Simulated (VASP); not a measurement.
# Ag in VASP: notebook

Runs on Ag. Level: PBE. Tasks: single point.

Everything below comes from runs of VASP 6.6.1. Logs are shortened: lines on timing, memory, paths and dates and some standing lists are left out, and cuts for length are marked.

## 1. The cell of the first run

The cell holds a wire or tube with vacuum around it, 8 atoms: a = 13.100 Å, b = 13.400 Å, c = 2.853 Å, α = 90.00°, β = 90.00°, γ = 90.00°.

## 2. Single point, PBE

INCAR reads:

```
SYSTEM = Ag
  ALGO = Fast
  EDIFF = 1E-7
  ENCUT = 520
  GGA = PE
  ISIF = 2
  ISMEAR = 0
  LASPH = .True.
  LCHARG = .False.
  LREAL = .False.
  LWAVE = .False.
  NBANDS = 54
  NELM = 60
  PREC = Accurate
  SIGMA = 0.05
```

KPOINTS reads:

```
k-points
0
Gamma
  1 1 13
  0 0 0
```

POSCAR reads:

```
Ag
1.0
   13.1000000000      0.0000000000      0.0000000000
    0.0000000000     13.4000000000      0.0000000000
    0.0000000000      0.0000000000      2.8532000130
Ag
8
Direct
    0.3359002125      0.6446799499      0.0000000000
    0.6484402359      0.3399006161      0.0000000000
    0.7079791657      0.7037645456      0.0000000000
    0.3052698067      0.4618786099      0.5000000000
    0.6845338622      0.5218811446      0.5000000000
    0.4615409408      0.3095030238      0.5000000000
    0.5219755277      0.6803837080      0.5000000000
    0.4926495111      0.4927538750      0.0000000000
```

Potentials or basis: VASP PAW PBE potentials, release 64 (Ag).

Run with:

```bash
> cat potpaw_PBE.64/Ag/POTCAR > POTCAR
> mpirun -np 1 vasp_std > vasp.out
```

OUTCAR:

```text
SYSTEM = Ag
   EDIFF = 1E-7
   ENCUT = 520
   GGA = PE
   ISIF = 2
   ISMEAR = 0
   LASPH = .True.
   LREAL = .False.
   NELM = 60
   PREC = Accurate

 ion  position               nearest neighbor table
   1  0.336  0.645  0.000-   4 2.86   4 2.86   7 2.86   7 2.86   8 2.89
   2  0.648  0.340  0.000-   6 2.86   6 2.86   5 2.86   5 2.86   8 2.89
   3  0.708  0.704  0.000-   5 2.84   5 2.84   7 2.84   7 2.84
   4  0.305  0.462  0.500-   1 2.86   1 2.86   8 2.87   8 2.87   6 2.89
   5  0.685  0.522  0.500-   3 2.84   3 2.84   2 2.86   2 2.86   8 2.92   8 2.92   7 3.01
   6  0.462  0.310  0.500-   2 2.86   2 2.86   8 2.87   8 2.87   4 2.89
   7  0.522  0.680  0.500-   3 2.84   3 2.84   1 2.86   1 2.86   8 2.92   8 2.92   5 3.01
   8  0.493  0.493  0.000-   6 2.87   6 2.87   4 2.87   4 2.87   2 2.89   1 2.89   7 2.92   7 2.92
                             5 2.92   5 2.92

  LATTYP: Found a simple orthorhombic cell.
 ALAT       =     2.8532000130
 B/A-ratio  =     4.5913360228
 C/A-ratio  =     4.6964811226

  Lattice vectors:

 A1 = (   0.0000000000,   0.0000000000,   2.8532000130)
 A2 = (  13.1000000000,   0.0000000000,   0.0000000000)
 A3 = (   0.0000000000,  13.4000000000,   0.0000000000)

Analysis of symmetry for initial positions (statically):
=====================================================================
 Subroutine PRICEL returns:
 Original cell was already a primitive cell.

 Routine SETGRP: Setting up the symmetry group for a
 simple orthorhombic supercell.

 Subroutine GETGRP returns: Found  2 space group operations
 (whereof  2 operations were pure point group operations)
 out of a pool of  8 trial point group operations.

The static configuration has the point symmetry C_1h.

Analysis of symmetry for dynamics (positions and initial velocities):
=====================================================================
 Subroutine PRICEL returns:
 Original cell was already a primitive cell.

 Routine SETGRP: Setting up the symmetry group for a
 simple orthorhombic supercell.

 Subroutine GETGRP returns: Found  2 space group operations
 (whereof  2 operations were pure point group operations)
 out of a pool of  8 trial point group operations.

The dynamic configuration has the point symmetry C_1h.

 Subroutine INISYM returns: Found  2 space group operations
 (whereof  2 operations are pure point group operations),
 and found     1 'primitive' translations

[... 92 lines left out ...]
   IBRION =     -1    ionic relax: 0-MD 1-quasi-New 2-CG
   NFREE  =      0    steps in history (QN), initial steepest desc. (CG)
   ISIF   =      2    stress and relaxation
   ISYM   =      2    0-nonsym 1-usesym 2-fastsym
   POTIM  = 0.5000    time-step for ionic-motion
   TEBEG  =    0.0;   TEEND  =   0.0 temperature during run
   PSTRESS=    0.0 pullay stress
   NELECT =      88.0000    total number of electrons
   NUPDOWN=      -1.0000    fix difference up-down
   EMIN   =  10.00;   EMAX   =-10.00  energy-range for DOS
   EFERMI =   0.00;   METHOD = LEGACY
   ISMEAR =     0;   SIGMA  =   0.05  broadening in eV -4-tet -1-fermi 0-gaus
   EFERMI_NEDOS =   21; number of points for ismear=-14 and -15
   IALGO  =     68    algorithm
   IMIX   =      4    mixing-type and parameters
     AMIX     =   0.40;   BMIX     =  1.00
     AMIX_MAG =   1.60;   BMIX_MAG =  1.00
  volume/ion in A,a.u.               =      62.61       422.49
  Fermi-wavevector in a.u.,A,eV,Ry     =   0.916923  1.732734 11.439073  0.840748
  Thomas-Fermi vector in A             =   2.041834
   LORBIT       =      0    0 simple, 1 ext, 2 COOP (PROOUT), +10 PAW based schemes
   GGA     = PE    functional components
   LHFCALC =     F    Hartree Fock is set to
   AEXX    =    0.0000 exact exchange contribution
   IVDW    =     0    specifies the selected vdW correction
   LEPSILON=     F    determine dielectric tensor
   LRPA    =     F    only Hartree local field effects (RPA)
 non-spin polarized calculation
 RMM-DIIS sequential band-by-band and
 Gauss-broadening in eV      SIGMA  =   0.05
  energy-cutoff  :      520.00
  volume of cell :      500.85
 maximum number of plane-waves:     13515
 NGX is ok and might be reduce to    98

 number of electron      87.9999992 magnetization

 Free energy of the ion-electron system (eV)
  ---------------------------------------------------
  ext. energy  EPLUGINS =         0.00000000
  ---------------------------------------------------
  free energy    TOTEN  =       -17.98688763 eV

  energy without entropy =      -17.98688264  energy(sigma->0) =      -17.98688513

 E-fermi :  -0.8391     XC(G=0):  -4.7145

 val. band max:       -0.9757249499   @ k =   0.0000   0.0000   0.1538
 cond. band min:      -0.7025515414   @ k =   0.0000   0.0000   0.2308
 fundamental gap:      0.2731734085
 Fermi energy:        -0.8391382280

 k-point     1 :       0.0000    0.0000    0.0000
  band No.  band energies     occupation
      1      -7.2686      2.00000
      2      -6.7069      2.00000
      3      -6.5773      2.00000
      4      -6.5291      2.00000
      5      -6.4262      2.00000
      6      -6.3387      2.00000
[... 388 lines left out ...]
     53       4.3665      0.00000
     54       5.0742      0.00000

------------------------ aborting loop because EDIFF is reached ----------------------------------------

  FORCE on cell =-STRESS in cart. coord.  units (eV):
  Direction    XX          YY          ZZ          XY          YZ          ZX
  --------------------------------------------------------------------------------------
  -------------------------------------------------------------------------------------
  Total       -0.2215939     -0.2025861     -0.1894934      0.0069128      0.0000000      0.0000000
  in kB       -0.7088593     -0.6480550     -0.6061727      0.0221135      0.0000000      0.0000000
  external PRESSURE =      -0.6543623 kB  Pullay stress =       0.0000000 kB

 VOLUME and BASIS-vectors are now :
 -----------------------------------------------------------------------------
  energy-cutoff  :      520.00
  volume of cell :      500.85
      direct lattice vectors                 reciprocal lattice vectors
    13.100000000  0.000000000  0.000000000     0.076335878  0.000000000  0.000000000
     0.000000000 13.400000000  0.000000000     0.000000000  0.074626866  0.000000000
     0.000000000  0.000000000  2.853200013     0.000000000  0.000000000  0.350483666

 POSITION                                       TOTAL-FORCE (eV/Angst)
 -----------------------------------------------------------------------------------
      4.40029      8.63871      0.00000         0.004266     -0.004663      0.000000
      8.49457      4.55467      0.00000        -0.004740      0.003971      0.000000
      9.27453      9.43044      0.00000        -0.004687     -0.004647      0.000000
      3.99903      6.18917      1.42660         0.006487      0.003026      0.000000
      8.96739      6.99321      1.42660        -0.004716      0.000529      0.000000
      6.04619      4.14734      1.42660         0.003033      0.006435      0.000000
      6.83788      9.11714      1.42660         0.000657     -0.004405      0.000000
      6.45371      6.60290      0.00000        -0.000299     -0.000246      0.000000
 -----------------------------------------------------------------------------------
    total drift:                               -0.000036     -0.000117     -0.000001

  FREE ENERGIE OF THE ION-ELECTRON SYSTEM (eV)
  ---------------------------------------------------
  free  energy   TOTEN  =       -17.9868876259 eV

  energy  without entropy=      -17.9868826411  energy(sigma->0) =      -17.98688513
```

Run time: 5.6 min. Hardware: 1 thread of Oxide Virtual Turin-like, shared host; peak memory 0.53 GiB.

Results:

- Free energy: -17.9869 eV
- Largest force: 0.007 eV/Å
- Band gap on the k mesh: zero (bands 44 and 45 overlap by 2.35 eV)

Forces on the atoms (eV/Å):
```
Ag   0.004 -0.005  0.000
Ag  -0.005  0.004  0.000
Ag  -0.005 -0.005  0.000
Ag   0.006  0.003  0.000
Ag  -0.005  0.001  0.000
Ag   0.003  0.006  0.000
Ag   0.001 -0.004  0.000
Ag   0.000  0.000  0.000
```

Levels at points of the mesh, in eV from the Fermi level:
```tsv
k point	band 40	band 41	band 42	band 43	band 44	band 45	band 46	band 47	band 48	band 49
(0.00, 0.00, 0.00)	-2.87	-2.87	-2.72	-2.72	-1.59	-1.03	-0.64	0.80	0.88	1.11
```

## 3. Single point, PBE

This run uses another cell than the first one.

INCAR reads:

```
  PREC = Accurate
  ENCUT = 520
  EDIFF = 1E-6
  ISMEAR = 0
  SIGMA = 0.05
  LREAL = F
  LASPH = T
  NELM = 60
  ALGO = Fast
  ISIF = 2
  LWAVE = F
  LCHARG = F
  GGA = PE
  NBANDS = 54
```

KPOINTS reads:

```
Automatic mesh
0
Gamma
  1 1 13
```

POSCAR reads:

```
Ag
1.0
   13.1000000000      0.0000000000      0.0000000000
    0.0000000000     13.4000000000      0.0000000000
    0.0000000000      0.0000000000      4.1471786766
Ag
8
Direct
    0.3417107375      0.6547454730      0.0000000000
    0.6582892625      0.3452545270      0.0000000000
    0.6582892625      0.6547454730      0.0000000000
    0.3417107375      0.5000000000      0.5000000000
    0.6582892625      0.5000000000      0.5000000000
    0.5000000000      0.3452545270      0.5000000000
    0.5000000000      0.6547454730      0.5000000000
    0.5000000000      0.5000000000      0.0000000000
```

Potentials or basis: VASP PAW PBE potentials, release 64 (Ag).

Run with:

```bash
> cat potpaw_PBE.64/Ag/POTCAR > POTCAR
> mpirun -np 1 vasp_std > vasp.out
```

Wall time 9.2 min (1 thread of Oxide Virtual Turin-like, shared host); peak memory 0.65 GiB.

It converged, with:

```yaml
Free_energy: -16.2482 eV
Largest_force: 0.661 eV/Å
Band_gap_on_the_k_mesh: zero (bands 44 and 45 overlap by 0.07 eV)
```

Forces in eV/Å, atoms in the order of the input:
```
Ag   0.287 -0.223  0.000
Ag  -0.222  0.288  0.000
Ag  -0.467 -0.468  0.000
Ag   0.526  0.205  0.000
Ag  -0.150 -0.005  0.000
Ag   0.205  0.527  0.000
Ag  -0.005 -0.151  0.000
Ag  -0.173 -0.173  0.000
```

Levels at points of the mesh, in eV from the Fermi level:
| k point | band 42 | band 43 | band 44 | band 45 | band 46 | band 47 |
| --- | --- | --- | --- | --- | --- | --- |
| (0.00, 0.00, 0.00) | -2.74 | -2.31 | -0.52 | -0.05 | 0.28 | 1.66 |

The gap in the log of VASP goes by the Fermi energy; the results here count the filled bands.